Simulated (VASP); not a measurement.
# V (Im-3m) in VASP: single point with PBE

Aim: the single point of V with PBE.

Everything below comes from runs of VASP 6.6.1. Logs are shortened: lines on timing, memory, paths and dates and some standing lists are left out, and cuts for length are marked.

## Step 1: The cell of the first run

The structure is cubic, space group Im-3m (No. 229). The conventional cell has a = 2.991 Å, b = 2.991 Å, c = 2.991 Å, α = 90.00°, β = 90.00°, γ = 90.00°. Within 3.4 Å of V (site symmetry m-3m) lie 14 V at 2.59 to 2.99 Å.

## Step 2: Single point, PBE, collinear spin (13.39 Å³/atom)

File INCAR:

```
SYSTEM = V
PREC = Accurate ; ENCUT = 500
EDIFF = 1E-6 ; ISMEAR = 0
SIGMA = 0.05 ; LREAL = .False.
LASPH = .True. ; NELM = 200
ALGO = Normal ; ISIF = 2
LWAVE = .False. ; LCHARG = .False.
ISPIN = 2 ; MAGMOM = 0.05
LORBIT = 11 ; LMAXMIX = 4
GGA = PE ; NBANDS = 16
GGA_COMPAT = .False.
```

File KPOINTS:

```
regular mesh
0
Gamma
  20 20 20
  0 0 0
```

File POSCAR:

```
V
1.0
   -1.4957415028      1.4957415028      1.4957415028
    1.4957415028     -1.4957415028      1.4957415028
    1.4957415028      1.4957415028     -1.4957415028
V
1
Direct
    0.0000000000      0.0000000000      0.0000000000
```

Potentials or basis: VASP PAW PBE potentials, release 64 (V_sv).

Command:

```bash
> cat potpaw_PBE.64/V_sv/POTCAR > POTCAR
> mpirun -np 1 vasp_std > vasp.out
```

OUTCAR:

```text
SYSTEM = V
   PREC = Accurate
   ENCUT = 500
   EDIFF = 1E-6
   ISMEAR = 0
   LREAL = .False.
   LASPH = .True.
   NELM = 200
   ISIF = 2
   ISPIN = 2
   LORBIT = 11
   GGA = PE

 ion  position               nearest neighbor table
   1  0.000  0.000  0.000-

  LATTYP: Found a body centered cubic cell.
 ALAT       =     2.9914830056

  Lattice vectors:

 A1 = (  -1.4957415028,   1.4957415028,   1.4957415028)
 A2 = (   1.4957415028,  -1.4957415028,   1.4957415028)
 A3 = (   1.4957415028,   1.4957415028,  -1.4957415028)

Analysis of symmetry for initial positions (statically):
=====================================================================
 Subroutine PRICEL returns:
 Original cell was already a primitive cell.

 Routine SETGRP: Setting up the symmetry group for a
 body centered cubic supercell.

 Subroutine GETGRP returns: Found 48 space group operations
 (whereof 48 operations were pure point group operations)
 out of a pool of 48 trial point group operations.

The static configuration has the point symmetry O_h .

Analysis of symmetry for dynamics (positions and initial velocities):
=====================================================================
 Subroutine PRICEL returns:
 Original cell was already a primitive cell.

 Routine SETGRP: Setting up the symmetry group for a
 body centered cubic supercell.

 Subroutine GETGRP returns: Found 48 space group operations
 (whereof 48 operations were pure point group operations)
 out of a pool of 48 trial point group operations.

The dynamic configuration has the point symmetry O_h .

Analysis of structural, dynamic, and magnetic symmetry:
=====================================================================
 Subroutine PRICEL returns:
 Original cell was already a primitive cell.

 Routine SETGRP: Setting up the symmetry group for a
 body centered cubic supercell.

 Subroutine GETGRP returns: Found 48 space group operations
 (whereof 48 operations were pure point group operations)
 out of a pool of 48 trial point group operations.

The overall configuration has the point symmetry O_h .

 Subroutine INISYM returns: Found 48 space group operations
 (whereof 48 operations are pure point group operations),
 and found     1 'primitive' translations

----------------------------------------------------------------------------------------

                                     Primitive cell

[... 102 lines left out ...]
   EFERMI =   0.00;   METHOD = LEGACY
   ISMEAR =     0;   SIGMA  =   0.05  broadening in eV -4-tet -1-fermi 0-gaus
   EFERMI_NEDOS =   21; number of points for ismear=-14 and -15
   IALGO  =     38    algorithm
   IMIX   =      4    mixing-type and parameters
     AMIX     =   0.40;   BMIX     =  1.00
     AMIX_MAG =   1.60;   BMIX_MAG =  1.00
  volume/ion in A,a.u.               =      13.39        90.33
  Fermi-wavevector in a.u.,A,eV,Ry     =   1.621235  3.063691 35.761610  2.628404
  Thomas-Fermi vector in A             =   2.715044
   LORBIT       =     11    0 simple, 1 ext, 2 COOP (PROOUT), +10 PAW based schemes
   GGA     = PE    functional components
   LHFCALC =     F    Hartree Fock is set to
   AEXX    =    0.0000 exact exchange contribution
   IVDW    =     0    specifies the selected vdW correction
   LEPSILON=     F    determine dielectric tensor
   LRPA    =     F    only Hartree local field effects (RPA)
 spin polarized calculation
 Gauss-broadening in eV      SIGMA  =   0.05
  energy-cutoff  :      500.00
  volume of cell :       13.39
 maximum number of plane-waves:       370
   NGX =  9   NGY =  9   NGZ =  9

 number of electron      12.9999990 magnetization       0.0002004

 Free energy of the ion-electron system (eV)
  ---------------------------------------------------
  ext. energy  EPLUGINS =         0.00000000
  ---------------------------------------------------
  free energy    TOTEN  =        -8.99286799 eV

  energy without entropy =       -8.99036369  energy(sigma->0) =       -8.99161584

 E-fermi :   9.7752     XC(G=0): -12.9393

 val. band max:        9.7744657248   @ k =  -0.2000   0.2500   0.1000
 cond. band min:       9.7772479717   @ k =  -0.3000   0.3000   0.1500
 fundamental gap:      0.0027822469
 Fermi energy:         9.7751509268

 spin component 1

 k-point     1 :       0.0000    0.0000    0.0000
  band No.  band energies     occupation
      1     -53.9315      1.00000
      2     -27.2220      1.00000
      3     -27.2220      1.00000
      4     -27.2220      1.00000
      5       3.1853      1.00000
      6      10.1953      0.00000
[... 435 lines left out ...]
      5       6.2028      1.00000
      6       9.1241      1.00000
[... 8 lines left out ...]
     15      37.3103      0.00000
     16      38.3360      0.00000

 [... further k-points ...]

 spin component 2

 k-point     1 :       0.0000    0.0000    0.0000
  band No.  band energies     occupation
      1     -53.9318      1.00000
      2     -27.2222      1.00000
      3     -27.2222      1.00000
      4     -27.2222      1.00000
      5       3.1854      1.00000
      6      10.1956      0.00000
[... 435 lines left out ...]
      5       6.2028      1.00000
      6       9.1244      1.00000
[... 8 lines left out ...]
     15      37.3103      0.00000
     16      38.3361      0.00000

 [... further k-points ...]

------------------------ aborting loop because EDIFF is reached ----------------------------------------

  FORCE on cell =-STRESS in cart. coord.  units (eV):
  Direction    XX          YY          ZZ          XY          YZ          ZX
  --------------------------------------------------------------------------------------
  -------------------------------------------------------------------------------------
  Total        0.0935809      0.0935809      0.0935809      0.0000000      0.0000000     -0.0000000
  in kB       11.2012993     11.2012993     11.2012993      0.0000000      0.0000000     -0.0000000
  external PRESSURE =      11.2012993 kB  Pullay stress =       0.0000000 kB

 VOLUME and BASIS-vectors are now :
 -----------------------------------------------------------------------------
  energy-cutoff  :      500.00
  volume of cell :       13.39
      direct lattice vectors                 reciprocal lattice vectors
    -1.495741503  1.495741503  1.495741503     0.000000000  0.334282360  0.334282360
     1.495741503 -1.495741503  1.495741503     0.334282360  0.000000000  0.334282360
     1.495741503  1.495741503 -1.495741503     0.334282360  0.334282360  0.000000000

 POSITION                                       TOTAL-FORCE (eV/Angst)
 -----------------------------------------------------------------------------------
      0.00000      0.00000      0.00000        -0.000000     -0.000000     -0.000000
 -----------------------------------------------------------------------------------
    total drift:                                0.000000      0.000000      0.000000

  FREE ENERGIE OF THE ION-ELECTRON SYSTEM (eV)
  ---------------------------------------------------
  free  energy   TOTEN  =        -8.9928679879 eV

  energy  without entropy=       -8.9903636918  energy(sigma->0) =       -8.99161584

 total charge

# of ion       s       p       d       tot
------------------------------------------
    1        2.343   6.225   3.094  11.662

 magnetization (x)

# of ion       s       p       d       tot
------------------------------------------
    1        0.000   0.000   0.000   0.000
```

OSZICAR:

```text
N       E                     dE             d eps       ncg     rms          rms(c)
DAV:   1     0.884012032943E+02    0.88401E+02   -0.63271E+03 16632   0.864E+02
DAV:   2    -0.891266542751E+01   -0.97314E+02   -0.93417E+02 18192   0.265E+02
DAV:   3    -0.103698219873E+02   -0.14572E+01   -0.14551E+01 18296   0.351E+01
DAV:   4    -0.103753495518E+02   -0.55276E-02   -0.55275E-02 19640   0.228E+00
DAV:   5    -0.103753959956E+02   -0.46444E-04   -0.46446E-04 18560   0.195E-01    0.185E+01
DAV:   6    -0.901919609772E+01    0.13562E+01   -0.14418E+00 16704   0.220E+01    0.172E+00
DAV:   7    -0.900109198622E+01    0.18104E-01   -0.17963E-02 18384   0.143E+00    0.985E-01
DAV:   8    -0.899278948798E+01    0.83025E-02   -0.46691E-03 18920   0.796E-01    0.138E-01
DAV:   9    -0.899285651888E+01   -0.67031E-04   -0.96846E-05 18432   0.108E-01    0.679E-02
DAV:  10    -0.899286886383E+01   -0.12345E-04   -0.22509E-06 18576   0.133E-02    0.212E-02
DAV:  11    -0.899286798794E+01    0.87589E-06   -0.22981E-06 16728   0.140E-02
   1 F= -.89928680E+01 E0= -.89916158E+01  d E =-.250430E-02  mag=     0.0001
```

Wall time 59 s (1 thread of Intel Xeon (Emerald Rapids), shared host); peak memory 0.19 GiB.

Results:

* Free energy: -8.9929 eV
* Pressure: 1.1 GPa
* Net moment: 0.00 μB per cell
* Valence electrons inside the program's atomic spheres: V 11.66

Levels at points of the mesh, in eV from the Fermi level:
Spin up:
```csv
k point,band 2,band 3,band 4,band 5,band 6,band 7,band 8,band 9,band 10,band 11
"(0.00, 0.00, 0.00)",-37.00,-37.00,-37.00,-6.59,0.42,0.42,0.42,2.45,2.45,20.55
"(0.50, 0.00, 0.00)",-37.91,-37.28,-37.00,-3.18,-1.13,1.67,2.45,2.81,4.15,10.26
"(0.50, 0.50, 0.50)",-37.62,-37.62,-37.62,-3.01,-3.01,3.76,3.76,3.76,10.27,10.27
```
Spin down:
```csv
k point,band 4,band 5,band 6,band 7,band 8,band 9
"(0.00, 0.00, 0.00)",-37.00,-6.59,0.42,0.42,0.42,2.45
"(0.50, 0.00, 0.00)",-37.00,-3.18,-1.13,1.67,2.45,2.81
"(0.50, 0.50, 0.50)",-37.62,-3.01,-3.01,3.76,3.76,3.76
```
